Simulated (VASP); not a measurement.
# BeH2 (P4_2/mnm) in VASP: single point with PBE

Aim: the single point of BeH2 with PBE.

Everything below comes from runs of VASP 6.6.1. Logs are shortened: lines on timing, memory, paths and dates and some standing lists are left out, and cuts for length are marked.

## 1. The cell of the first run

It takes space group P4_2/mnm (No. 136, tetragonal). The conventional cell has a = 3.841 Å, b = 3.841 Å, c = 2.301 Å, α = 90.00°, β = 90.00°, γ = 90.00°. Within 2.1 Å of Be (site symmetry mmm) lie 6 H at 1.57 to 1.65 Å. Within 2.4 Å of H (site symmetry m2m) lie 3 Be at 1.57 to 1.65 Å and 11 H at 2.13 to 2.30 Å.

The cell was built from a structure type or drawn by symmetry, and may not be a known phase.

## 2. Single point, PBE

Input file INCAR:

```
  ALGO = Normal
  EDIFF = 1E-6
  ENCUT = 600
  GGA = PE
  GGA_COMPAT = False
  ISIF = 2
  ISMEAR = 0
  LASPH = True
  LCHARG = False
  LREAL = False
  LWAVE = False
  NBANDS = 13
  NELM = 120
  PREC = Accurate
  SIGMA = 0.02
```

Input file KPOINTS:

```
k-points
0
Gamma
  6 6 10
```

Input file POSCAR:

```
BeH2
1.0
    3.8405822368      0.0000000000      0.0000000000
    0.0000000000      3.8405822368      0.0000000000
    0.0000000000      0.0000000000      2.3011616534
Be H
2 4
Direct
    0.0000000000      0.0000000000      0.0000000000
    0.5000000000      0.5000000000      0.5000000000
    0.3040942729      0.3040942729      0.0000000000
    0.1959057271      0.8040942729      0.5000000000
    0.6959057271      0.6959057271      0.0000000000
    0.8040942729      0.1959057271      0.5000000000
```

Potentials or basis: VASP PAW PBE potentials, release 64 (Be, H).

On the command line:

```bash
> cat potpaw_PBE.64/Be/POTCAR potpaw_PBE.64/H/POTCAR > POTCAR
> mpirun -np 1 vasp_std > vasp.out
```

OUTCAR:

```text
EDIFF = 1E-6
   ENCUT = 600
   GGA = PE
   ISIF = 2
   ISMEAR = 0
   LASPH = True
   LREAL = False
   NELM = 120
   PREC = Accurate

 ion  position               nearest neighbor table
   1  0.000  0.000  0.000-   4 1.57   6 1.57   4 1.57   6 1.57
   2  0.500  0.500  0.500-   3 1.57   5 1.57   3 1.57   5 1.57
   3  0.304  0.304  0.000-   2 1.57   2 1.57
   4  0.196  0.804  0.500-   1 1.57   1 1.57
   5  0.696  0.696  0.000-   2 1.57   2 1.57
   6  0.804  0.196  0.500-   1 1.57   1 1.57

  LATTYP: Found a simple tetragonal cell.
 ALAT       =     3.8405822368
 C/A-ratio  =     0.5991699986

  Lattice vectors:

 A1 = (   3.8405822368,   0.0000000000,   0.0000000000)
 A2 = (   0.0000000000,   3.8405822368,   0.0000000000)
 A3 = (   0.0000000000,   0.0000000000,   2.3011616534)

Analysis of symmetry for initial positions (statically):
=====================================================================
 Subroutine PRICEL returns:
 Original cell was already a primitive cell.

 Routine SETGRP: Setting up the symmetry group for a
 simple tetragonal supercell.

 Subroutine GETGRP returns: Found 16 space group operations
 (whereof  8 operations were pure point group operations)
 out of a pool of 16 trial point group operations.

The static configuration has the point symmetry D_2h.
 The point group associated with its full space group is D_4h.

Analysis of symmetry for dynamics (positions and initial velocities):
=====================================================================
 Subroutine PRICEL returns:
 Original cell was already a primitive cell.

 Routine SETGRP: Setting up the symmetry group for a
 simple tetragonal supercell.

 Subroutine GETGRP returns: Found 16 space group operations
 (whereof  8 operations were pure point group operations)
 out of a pool of 16 trial point group operations.

The dynamic configuration has the point symmetry D_2h.
 The point group associated with its full space group is D_4h.

 Subroutine INISYM returns: Found 16 space group operations
 (whereof  8 operations are pure point group operations),
 and found     1 'primitive' translations

----------------------------------------------------------------------------------------

                                     Primitive cell

  volume of cell :      33.9423

  direct lattice vectors                    reciprocal lattice vectors
     3.840582237  0.000000000  0.000000000     0.260377187  0.000000000  0.000000000
     0.000000000  3.840582237  0.000000000     0.000000000  0.260377187  0.000000000
     0.000000000  0.000000000  2.301161653     0.000000000  0.000000000  0.434563125

  length of vectors
     3.840582237  3.840582237  2.301161653     0.260377187  0.260377187  0.434563125

  position of ions in fractional coordinates (direct lattice)
     0.000000000  0.000000000  0.000000000
     0.500000000  0.500000000  0.500000000
     0.304094273  0.304094273  0.000000000
     0.195905727  0.804094273  0.500000000
     0.695905727  0.695905727  0.000000000
     0.804094273  0.195905727  0.500000000

  ion indices of the primitive-cell ions
   primitive index   ion index
                 1           1
                 2           2
                 3           3
                 4           4
                 5           5
                 6           6

----------------------------------------------------------------------------------------

 KPOINTS: k-points

Automatic generation of k-mesh.
 Grid dimensions read from file:
 generate k-points for:    6    6   10

 Generating k-lattice:

  Cartesian coordinates                     Fractional coordinates (reciprocal lattice)
     0.043396198  0.000000000  0.000000000     0.166666667  0.000000000  0.000000000
     0.000000000  0.043396198  0.000000000     0.000000000  0.166666667  0.000000000
     0.000000000  0.000000000  0.043456313     0.000000000  0.000000000  0.100000000

  Length of vectors
     0.043396198  0.043396198  0.043456313

  Shift w.r.t. Gamma in fractional coordinates (k-lattice)
     0.000000000  0.000000000  0.000000000

 Subroutine IBZKPT returns following result:
 ===========================================

 Found     60 irreducible k-points:

 Following reciprocal coordinates:
            Coordinates               Weight
  0.000000  0.000000  0.000000      1.000000
  0.166667  0.000000  0.000000      4.000000
  0.333333  0.000000  0.000000      4.000000
  0.500000  0.000000  0.000000      2.000000
  0.166667  0.166667  0.000000      4.000000
  0.333333  0.166667  0.000000      8.000000
[... 16 lines left out ...]
  0.333333  0.000000  0.200000      8.000000
  0.500000  0.000000  0.200000      4.000000
 [... further k-points ...]
   k-points           NKPTS =     60   k-points in BZ     NKDIM =     60   number of bands    NBANDS=     13
   number of dos      NEDOS =    301   number of ions     NIONS =      6
   total plane-waves  NPLWV =  18432
   dimension x,y,z NGX =    32 NGY =   32 NGZ =   18
   dimension x,y,z NGXF=    64 NGYF=   64 NGZF=   36
   ions per type =               2   4
   NGX,Y,Z   is equivalent  to a cutoff of  13.85, 13.85, 13.00 a.u.
   NGXF,Y,Z  is equivalent  to a cutoff of  27.70, 27.70, 26.01 a.u.
 SYSTEM =  unknown system
   PREC   = accura    normal or accurate (medium, high low for compatibility)
   ISTART =      0    job   : 0-new  1-cont  2-samecut
   ICHARG =      2    charge: 1-file 2-atom 10-const
   ISPIN  =      1    spin polarized calculation?
   LNONCOLLINEAR =      F non collinear calculations
   LSORBIT =      F    spin-orbit coupling
   LASPH  =      T    aspherical Exc in radial PAW
   ENCUT  =  600.0 eV  44.10 Ry    6.64 a.u.   7.67  7.67  4.60*2*pi/ulx,y,z
   NELM   =    120;   NELMIN=  2; NELMDL= -5     # of ELM steps
   EDIFF  = 0.1E-05   stopping-criterion for ELM
   LREAL  =      F    real-space projection
   EDIFFG = 0.1E-04   stopping-criterion for IOM
   NSW    =      0    number of steps for IOM
   IBRION =     -1    ionic relax: 0-MD 1-quasi-New 2-CG
   NFREE  =      0    steps in history (QN), initial steepest desc. (CG)
   ISIF   =      2    stress and relaxation
   ISYM   =      2    0-nonsym 1-usesym 2-fastsym
   POTIM  = 0.5000    time-step for ionic-motion
   TEBEG  =    0.0;   TEEND  =   0.0 temperature during run
   PSTRESS=    0.0 pullay stress
   NELECT =       8.0000    total number of electrons
   NUPDOWN=      -1.0000    fix difference up-down
   EMIN   =  10.00;   EMAX   =-10.00  energy-range for DOS
   EFERMI =   0.00;   METHOD = LEGACY
   ISMEAR =     0;   SIGMA  =   0.02  broadening in eV -4-tet -1-fermi 0-gaus
   EFERMI_NEDOS =   21; number of points for ismear=-14 and -15
   IALGO  =     38    algorithm
   IMIX   =      4    mixing-type and parameters
     AMIX     =   0.40;   BMIX     =  1.00
     AMIX_MAG =   1.60;   BMIX_MAG =  1.00
  volume/ion in A,a.u.               =       5.66        38.18
  Fermi-wavevector in a.u.,A,eV,Ry     =   1.011248  1.910982 13.913628  1.022623
  Thomas-Fermi vector in A             =   2.144286
   LORBIT       =      0    0 simple, 1 ext, 2 COOP (PROOUT), +10 PAW based schemes
   GGA     = PE    functional components
   LHFCALC =     F    Hartree Fock is set to
   AEXX    =    0.0000 exact exchange contribution
   IVDW    =     0    specifies the selected vdW correction
   LEPSILON=     F    determine dielectric tensor
   LRPA    =     F    only Hartree local field effects (RPA)
 non-spin polarized calculation
 Gauss-broadening in eV      SIGMA  =   0.02
  energy-cutoff  :      600.00
  volume of cell :       33.94
 maximum number of plane-waves:      1152
 NGX is ok and might be reduce to    32
   NGX = 15   NGY = 15   NGZ =  9

 number of electron       8.0000005 magnetization

 Free energy of the ion-electron system (eV)
  ---------------------------------------------------
  ext. energy  EPLUGINS =         0.00000000
  ---------------------------------------------------
  free energy    TOTEN  =       -20.51193656 eV

  energy without entropy =      -20.51193656  energy(sigma->0) =      -20.51193656

 E-fermi :   1.9415     XC(G=0):  -9.6171

 val. band max:        1.7695850707   @ k =   0.0000   0.0000   0.5000
 cond. band min:       5.1917213008   @ k =   0.3333   0.0000   0.0000
 fundamental gap:      3.4221362300
 Fermi energy:         1.9414987870

 k-point     1 :       0.0000    0.0000    0.0000
  band No.  band energies     occupation
      1      -8.6302      2.00000
      2      -2.4787      2.00000
      3      -2.4787      2.00000
      4       0.4535      2.00000
      5       6.7812      0.00000
      6       7.6343      0.00000
      7       8.7349      0.00000
      8       8.7349      0.00000
      9      14.9323      0.00000
     10      16.1649      0.00000
     11      18.1223      0.00000
     12      21.4790      0.00000
     13      22.5432      0.00000

 k-point     2 :       0.1667    0.0000    0.0000
  band No.  band energies     occupation
      1      -8.3995      2.00000
      2      -3.4568      2.00000
      3      -2.2439      2.00000
      4       0.8090      2.00000
      5       5.9437      0.00000
      6       7.7817      0.00000
      7       8.1043      0.00000
      8      11.1319      0.00000
      9      15.1099      0.00000
     10      16.9605      0.00000
     11      17.8667      0.00000
     12      21.4609      0.00000
     13      22.0082      0.00000
[... 321 lines left out ...]
 k-point    23 :       0.3333    0.0000    0.2000
  band No.  band energies     occupation
      1      -6.8471      2.00000
      2      -4.2740      2.00000
      3      -0.6511      2.00000
      4       0.9577      2.00000
      5       5.8785      0.00000
      6       7.4313      0.00000
      7      10.2444      0.00000
      8      11.3504      0.00000
      9      11.8664      0.00000
     10      15.9361      0.00000
     11      17.4407      0.00000
     12      17.6928      0.00000
     13      18.7345      0.00000

 k-point    24 :       0.5000    0.0000    0.2000
  band No.  band energies     occupation
      1      -5.7434      2.00000
      2      -5.7434      2.00000
      3       0.2413      2.00000
      4       0.2413      2.00000
      5       6.2500      0.00000
      6       6.2500      0.00000
      7      10.9815      0.00000
      8      10.9815      0.00000
      9      14.7030      0.00000
     10      14.7030      0.00000
     11      17.6351      0.00000
     12      17.6351      0.00000
     13      20.3065      0.00000

 [... further k-points ...]

------------------------ aborting loop because EDIFF is reached ----------------------------------------

  FORCE on cell =-STRESS in cart. coord.  units (eV):
  Direction    XX          YY          ZZ          XY          YZ          ZX
  --------------------------------------------------------------------------------------
  -------------------------------------------------------------------------------------
  Total        0.0021847      0.0021847      0.0136063     -0.0000000      0.0000000      0.0000000
  in kB        0.1031252      0.1031252      0.6422599     -0.0000000      0.0000000      0.0000000
  external PRESSURE =       0.2828368 kB  Pullay stress =       0.0000000 kB

 VOLUME and BASIS-vectors are now :
 -----------------------------------------------------------------------------
  energy-cutoff  :      600.00
  volume of cell :       33.94
      direct lattice vectors                 reciprocal lattice vectors
     3.840582237  0.000000000  0.000000000     0.260377187  0.000000000  0.000000000
     0.000000000  3.840582237  0.000000000     0.000000000  0.260377187  0.000000000
     0.000000000  0.000000000  2.301161653     0.000000000  0.000000000  0.434563125

 POSITION                                       TOTAL-FORCE (eV/Angst)
 -----------------------------------------------------------------------------------
      0.00000      0.00000      0.00000         0.000000     -0.000000      0.000000
      1.92029      1.92029      1.15058         0.000000     -0.000000      0.000000
      1.16790      1.16790      0.00000        -0.000945     -0.000945     -0.000000
      0.75239      3.08819      1.15058         0.000945     -0.000945     -0.000000
      2.67268      2.67268      0.00000         0.000945      0.000945      0.000000
      3.08819      0.75239      1.15058        -0.000945      0.000945      0.000000
 -----------------------------------------------------------------------------------
    total drift:                                0.000000     -0.000000      0.000000

  FREE ENERGIE OF THE ION-ELECTRON SYSTEM (eV)
  ---------------------------------------------------
  free  energy   TOTEN  =       -20.5119365613 eV

  energy  without entropy=      -20.5119365613  energy(sigma->0) =      -20.51193656
```

Wall time 29 s (1 thread of Intel Xeon 8259CL, shared host); peak memory 0.16 GiB.

Results:

- Free energy: -20.5119 eV
- Pressure: 0.0 GPa
- Band gap on the k mesh: 3.42 eV (least direct gap 4.61 eV)

Levels at points of the mesh, in eV from the valence-band top:
```
           k point  band 1  band 2  band 3  band 4  band 5  band 6  band 7  band 8  band 9
(0.00, 0.00, 0.00)  -10.40   -4.25   -4.25   -1.32    5.01    5.86    6.97    6.97   13.16
(0.50, 0.00, 0.00)   -8.36   -8.36   -2.29   -2.29    3.95    3.95   12.28   12.28   14.60
(0.50, 0.50, 0.00)   -6.52   -6.52   -6.08   -6.08    8.56    8.56   12.88   12.88   14.86
(0.00, 0.00, 0.50)   -5.31   -5.31    0.00    0.00    5.87    5.87    6.22    6.22   12.10
(0.50, 0.00, 0.50)   -4.69   -4.69   -1.11   -1.11    5.87    5.87    6.93    6.93    7.19
(0.50, 0.50, 0.50)   -3.98   -3.98   -1.37   -1.37    3.66    3.66    3.72    3.72   13.72
```

A k mesh can miss the band edges.
